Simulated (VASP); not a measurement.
# Sn3Te2 (P-3m1) in VASP: single point with PBE

Aim: the single point of Sn3Te2 with PBE.

Everything below comes from runs of VASP 6.6.1. Logs are shortened: lines on timing, memory, paths and dates and some standing lists are left out, and cuts for length are marked.

**1. The cell of the first run**

The structure is trigonal, space group P-3m1 (No. 164). Conventional cell: a = 5.563 Å, b = 5.563 Å, c = 6.264 Å, α = 90.00°, β = 90.00°, γ = 120.00°. Within 4.7 Å of Sn (site symmetry -3m) lie 6 Sn at 3.58 Å and 6 Te at 3.59 Å. Within 4.1 Å of Sn (site symmetry 3m) lie 5 Te at 3.09 to 3.21 Å and 3 Sn at 3.58 Å. Within 4.1 Å of Te (site symmetry 3m) lie 8 Sn at 3.09 to 3.59 Å.

The cell was generated, and may not be a known phase.

**2. Single point, PBE**

INCAR

```
SYSTEM = Sn3Te2
  ALGO = Normal
  EDIFF = 1E-6
  ENCUT = 500
  GGA = PE
  GGA_COMPAT = .False.
  ISIF = 2
  ISMEAR = 0
  LASPH = .True.
  LCHARG = .False.
  LREAL = .False.
  LWAVE = .False.
  NBANDS = 35
  NELM = 120
  PREC = Accurate
  SIGMA = 0.2
```

KPOINTS

```
k-points
0
Gamma
  4 4 3
  0 0 0
```

POSCAR

```
Sn3Te2
1.0
    5.5630179169     -0.0000000031      0.0000000000
   -2.7815089558      4.8177148393      0.0000000000
    0.0000000000      0.0000000000      6.2640213796
Sn Te
3 2
Direct
    0.0000000000      0.0000000000      0.0000000000
    0.3333333333      0.6666666667      0.7482289397
    0.6666666667      0.3333333333      0.2517710603
    0.3333333333      0.6666666667      0.2545335129
    0.6666666667      0.3333333333      0.7454664871
```

Potentials or basis: VASP PAW PBE potentials, release 64 (Sn_d, Te).

Started as:

```console
$ cat potpaw_PBE.64/Sn_d/POTCAR potpaw_PBE.64/Te/POTCAR > POTCAR
$ mpirun -np 1 vasp_std > vasp.out
```

OUTCAR:

```text
SYSTEM = Sn3Te2
   EDIFF = 1E-6
   ENCUT = 500
   GGA = PE
   ISIF = 2
   ISMEAR = 0
   LASPH = .True.
   LREAL = .False.
   NELM = 120
   PREC = Accurate

 ion  position               nearest neighbor table
   1  0.000  0.000  0.000-   2 3.58   3 3.58   3 3.58   2 3.58   3 3.58   2 3.58   4 3.59   5 3.59
                             5 3.59   4 3.59   4 3.59   5 3.59
   2  0.333  0.667  0.748-   4 3.09   4 3.17   5 3.21   5 3.21   5 3.21   1 3.58   1 3.58   1 3.58

   3  0.667  0.333  0.252-   5 3.09   5 3.17   4 3.21   4 3.21   4 3.21   1 3.58   1 3.58   1 3.58

   4  0.333  0.667  0.255-   2 3.09   2 3.17   3 3.21   3 3.21   3 3.21   1 3.59   1 3.59   1 3.59

   5  0.667  0.333  0.745-   3 3.09   3 3.17   2 3.21   2 3.21   2 3.21   1 3.59   1 3.59   1 3.59

  LATTYP: Found a hexagonal cell.
 ALAT       =     5.5630179169
 C/A-ratio  =     1.1260113617

  Lattice vectors:

 A1 = (   5.5630179169,  -0.0000000031,   0.0000000000)
 A2 = (  -2.7815089558,   4.8177148393,   0.0000000000)
 A3 = (   0.0000000000,   0.0000000000,   6.2640213796)

Analysis of symmetry for initial positions (statically):
=====================================================================
 Subroutine PRICEL returns:
 Original cell was already a primitive cell.

 Routine SETGRP: Setting up the symmetry group for a
 hexagonal supercell.

 Subroutine GETGRP returns: Found 12 space group operations
 (whereof 12 operations were pure point group operations)
 out of a pool of 24 trial point group operations.

The static configuration has the point symmetry D_3d.

Analysis of symmetry for dynamics (positions and initial velocities):
=====================================================================
 Subroutine PRICEL returns:
 Original cell was already a primitive cell.

 Routine SETGRP: Setting up the symmetry group for a
 hexagonal supercell.

 Subroutine GETGRP returns: Found 12 space group operations
 (whereof 12 operations were pure point group operations)
 out of a pool of 24 trial point group operations.

The dynamic configuration has the point symmetry D_3d.

 Subroutine INISYM returns: Found 12 space group operations
 (whereof 12 operations are pure point group operations),
 and found     1 'primitive' translations

----------------------------------------------------------------------------------------

                                     Primitive cell

  volume of cell :     167.8822

  direct lattice vectors                    reciprocal lattice vectors
     5.563017917 -0.000000003  0.000000000     0.179758544  0.103783644  0.000000000
    -2.781508956  4.817714839  0.000000000     0.000000000  0.207567287  0.000000000
     0.000000000  0.000000000  6.264021380     0.000000000  0.000000000  0.159641856

  length of vectors
     5.563017917  5.563017917  6.264021380     0.207567287  0.207567287  0.159641856

  position of ions in fractional coordinates (direct lattice)
     0.000000000  0.000000000  0.000000000
     0.333333333  0.666666667  0.748228940
     0.666666667  0.333333333  0.251771060
     0.333333333  0.666666667  0.254533513
     0.666666667  0.333333333  0.745466487

  ion indices of the primitive-cell ions
   primitive index   ion index
                 1           1
                 2           2
                 3           3
                 4           4
                 5           5

----------------------------------------------------------------------------------------

 KPOINTS: k-points

Automatic generation of k-mesh.
 Grid dimensions read from file:
 generate k-points for:    4    4    3

 Generating k-lattice:

  Cartesian coordinates                     Fractional coordinates (reciprocal lattice)
     0.044939636  0.025945911  0.000000000     0.250000000  0.000000000  0.000000000
     0.000000000  0.051891822  0.000000000     0.000000000  0.250000000  0.000000000
     0.000000000  0.000000000  0.053213952     0.000000000  0.000000000  0.333333333

  Length of vectors
     0.051891822  0.051891822  0.053213952

  Shift w.r.t. Gamma in fractional coordinates (k-lattice)
     0.000000000  0.000000000  0.000000000

 Subroutine IBZKPT returns following result:
 ===========================================

 Found      9 irreducible k-points:

 Following reciprocal coordinates:
            Coordinates               Weight
  0.000000  0.000000  0.000000      1.000000
  0.250000  0.000000  0.000000      6.000000
  0.500000  0.000000  0.000000      3.000000
  0.250000  0.250000  0.000000      6.000000
  0.000000  0.000000  0.333333      2.000000
  0.250000  0.000000  0.333333      6.000000
  0.000000  0.250000  0.333333      6.000000
  0.500000  0.000000  0.333333      6.000000
  0.250000  0.250000  0.333333     12.000000
   k-points           NKPTS =      9   k-points in BZ     NKDIM =      9   number of bands    NBANDS=     35
   number of dos      NEDOS =    301   number of ions     NIONS =      5
   total plane-waves  NPLWV =  84672
   dimension x,y,z NGX =    42 NGY =   42 NGZ =   48
   dimension x,y,z NGXF=    84 NGYF=   84 NGZF=   96
   ions per type =               3   2
   NGX,Y,Z   is equivalent  to a cutoff of  12.55, 12.55, 12.74 a.u.
   NGXF,Y,Z  is equivalent  to a cutoff of  25.10, 25.10, 25.48 a.u.
 SYSTEM =  Sn3Te2
   PREC   = accura    normal or accurate (medium, high low for compatibility)
   ISTART =      0    job   : 0-new  1-cont  2-samecut
   ICHARG =      2    charge: 1-file 2-atom 10-const
   ISPIN  =      1    spin polarized calculation?
   LNONCOLLINEAR =      F non collinear calculations
   LSORBIT =      F    spin-orbit coupling
   LASPH  =      T    aspherical Exc in radial PAW
   ENCUT  =  500.0 eV  36.75 Ry    6.06 a.u.  10.14 10.14 11.42*2*pi/ulx,y,z
   NELM   =    120;   NELMIN=  2; NELMDL= -5     # of ELM steps
   EDIFF  = 0.1E-05   stopping-criterion for ELM
   LREAL  =      F    real-space projection
[... 7 lines left out ...]
   TEBEG  =    0.0;   TEEND  =   0.0 temperature during run
   PSTRESS=    0.0 pullay stress
   NELECT =      54.0000    total number of electrons
   NUPDOWN=      -1.0000    fix difference up-down
   EMIN   =  10.00;   EMAX   =-10.00  energy-range for DOS
   EFERMI =   0.00;   METHOD = LEGACY
   ISMEAR =     0;   SIGMA  =   0.20  broadening in eV -4-tet -1-fermi 0-gaus
   EFERMI_NEDOS =   21; number of points for ismear=-14 and -15
   IALGO  =     38    algorithm
   IMIX   =      4    mixing-type and parameters
     AMIX     =   0.40;   BMIX     =  1.00
     AMIX_MAG =   1.60;   BMIX_MAG =  1.00
  volume/ion in A,a.u.               =      33.58       226.59
  Fermi-wavevector in a.u.,A,eV,Ry     =   1.121686  2.119678 17.118560  1.258179
  Thomas-Fermi vector in A             =   2.258341
   LORBIT       =      0    0 simple, 1 ext, 2 COOP (PROOUT), +10 PAW based schemes
   GGA     = PE    functional components
   LHFCALC =     F    Hartree Fock is set to
   AEXX    =    0.0000 exact exchange contribution
   IVDW    =     0    specifies the selected vdW correction
   LEPSILON=     F    determine dielectric tensor
   LRPA    =     F    only Hartree local field effects (RPA)
 non-spin polarized calculation
 Gauss-broadening in eV      SIGMA  =   0.20
  energy-cutoff  :      500.00
  volume of cell :      167.88
 maximum number of plane-waves:      4271
 NGX is ok and might be reduce to    42

 number of electron      53.9999999 magnetization

 Free energy of the ion-electron system (eV)
  ---------------------------------------------------
  ext. energy  EPLUGINS =         0.00000000
  ---------------------------------------------------
  free energy    TOTEN  =       -17.78566043 eV

  energy without entropy =      -17.73120435  energy(sigma->0) =      -17.75843239

 E-fermi :   6.1136     XC(G=0):  -9.1547

 val. band max:        6.0892082233   @ k =   0.2500   0.0000   0.0000
 cond. band min:       6.2792443391   @ k =   0.5000   0.0000   0.0000
 fundamental gap:      0.1900361158
 Fermi energy:         6.1136392930

 k-point     1 :       0.0000    0.0000    0.0000
  band No.  band energies     occupation
      1     -15.7119      2.00000
      2     -15.7119      2.00000
      3     -15.6874      2.00000
      4     -15.6874      2.00000
      5     -15.6734      2.00000
      6     -15.6412      2.00000
[... 27 lines left out ...]
     34      10.0563      0.00000
     35      10.0564      0.00000

 k-point     2 :       0.2500    0.0000    0.0000
  band No.  band energies     occupation
      1     -15.7118      2.00000
      2     -15.7069      2.00000
      3     -15.6873      2.00000
      4     -15.6844      2.00000
      5     -15.6749      2.00000
      6     -15.6362      2.00000
[... 27 lines left out ...]
     34      10.3211      0.00000
     35      10.9626      0.00000

 k-point     3 :       0.5000    0.0000    0.0000
  band No.  band energies     occupation
      1     -15.7116      2.00000
      2     -15.7025      2.00000
      3     -15.6859      2.00000
      4     -15.6813      2.00000
      5     -15.6759      2.00000
      6     -15.6328      2.00000
[... 27 lines left out ...]
     34       9.8004      0.00000
     35      10.4738      0.00000

 k-point     4 :       0.2500    0.2500    0.0000
  band No.  band energies     occupation
      1     -15.7096      2.00000
      2     -15.7046      2.00000
      3     -15.6848      2.00000
      4     -15.6825      2.00000
      5     -15.6766      2.00000
      6     -15.6330      2.00000
[... 27 lines left out ...]
     34      10.3214      0.00000
     35      10.6643      0.00000

 k-point     5 :       0.0000    0.0000    0.3333
  band No.  band energies     occupation
      1     -15.7114      2.00000
      2     -15.7114      2.00000
      3     -15.6874      2.00000
      4     -15.6874      2.00000
      5     -15.6735      2.00000
      6     -15.6370      2.00000
[... 27 lines left out ...]
     34      10.6307      0.00000
     35      10.6307      0.00000

 k-point     6 :       0.2500    0.0000    0.3333
  band No.  band energies     occupation
      1     -15.7121      2.00000
      2     -15.7068      2.00000
      3     -15.6864      2.00000
      4     -15.6845      2.00000
      5     -15.6750      2.00000
      6     -15.6350      2.00000
[... 27 lines left out ...]
     34       9.5026      0.00000
     35       9.9416      0.00000

 k-point     7 :       0.0000    0.2500    0.3333
  band No.  band energies     occupation
      1     -15.7115      2.00000
      2     -15.7072      2.00000
      3     -15.6869      2.00000
      4     -15.6844      2.00000
      5     -15.6748      2.00000
      6     -15.6336      2.00000
[... 27 lines left out ...]
     34       9.3445      0.00000
     35       9.7362      0.00000

 k-point     8 :       0.5000    0.0000    0.3333
  band No.  band energies     occupation
      1     -15.7122      2.00000
      2     -15.7026      2.00000
      3     -15.6850      2.00000
      4     -15.6813      2.00000
      5     -15.6757      2.00000
      6     -15.6335      2.00000
[... 27 lines left out ...]
     34       9.2563      0.00000
     35       9.6786      0.00000

 k-point     9 :       0.2500    0.2500    0.3333
  band No.  band energies     occupation
      1     -15.7098      2.00000
      2     -15.7049      2.00000
      3     -15.6841      2.00000
      4     -15.6825      2.00000
      5     -15.6763      2.00000
      6     -15.6323      2.00000
[... 27 lines left out ...]
     34       9.4680      0.00000
     35       9.9799      0.00000

------------------------ aborting loop because EDIFF is reached ----------------------------------------

  FORCE on cell =-STRESS in cart. coord.  units (eV):
  Direction    XX          YY          ZZ          XY          YZ          ZX
  --------------------------------------------------------------------------------------
  -------------------------------------------------------------------------------------
  Total       -0.3280961     -0.3280961     -0.1826389      0.0000000      0.0000000     -0.0000000
  in kB       -3.1311717     -3.1311717     -1.7430070      0.0000000      0.0000000     -0.0000000
  external PRESSURE =      -2.6684501 kB  Pullay stress =       0.0000000 kB

 VOLUME and BASIS-vectors are now :
 -----------------------------------------------------------------------------
  energy-cutoff  :      500.00
  volume of cell :      167.88
      direct lattice vectors                 reciprocal lattice vectors
     5.563017917 -0.000000003  0.000000000     0.179758544  0.103783644  0.000000000
    -2.781508956  4.817714839  0.000000000     0.000000000  0.207567287  0.000000000
     0.000000000  0.000000000  6.264021380     0.000000000  0.000000000  0.159641856

 POSITION                                       TOTAL-FORCE (eV/Angst)
 -----------------------------------------------------------------------------------
      0.00000      0.00000      0.00000        -0.000000     -0.000000      0.000000
      0.00000      3.21181      4.68692        -0.000000      0.000000     -0.008041
      2.78151      1.60590      1.57710         0.000000     -0.000000      0.008041
      0.00000      3.21181      1.59440        -0.000000      0.000000     -0.020050
      2.78151      1.60590      4.66962         0.000000     -0.000000      0.020050
 -----------------------------------------------------------------------------------
    total drift:                               -0.000000      0.000000      0.000000

  FREE ENERGIE OF THE ION-ELECTRON SYSTEM (eV)
  ---------------------------------------------------
  free  energy   TOTEN  =       -17.7856604257 eV

  energy  without entropy=      -17.7312043479  energy(sigma->0) =      -17.75843239
```

Wall time 69 s (1 thread of Intel Xeon (Emerald Rapids), shared host); peak memory 0.29 GiB.

Results:

```
Free energy            : -17.7857 eV
Pressure               : -0.3 GPa
Largest force          : 0.020 eV/Å
Band gap on the k mesh : zero (bands 27 and 28 overlap by 1.61 eV)
```

Forces in eV/Å, atoms in the order of the input:
```
Sn   0.000  0.000  0.000
Sn   0.000  0.000 -0.008
Sn   0.000  0.000  0.008
Te   0.000  0.000 -0.020
Te   0.000  0.000  0.020
```

Stress tensor (GPa, compression positive):
```
-0.31  0.00  0.00
 0.00 -0.31  0.00
 0.00  0.00 -0.17
```

Caveat: spin-orbit coupling is left out, which moves the levels of the heavy elements.

The gap in the log of VASP goes by the Fermi energy; the results here count the filled bands.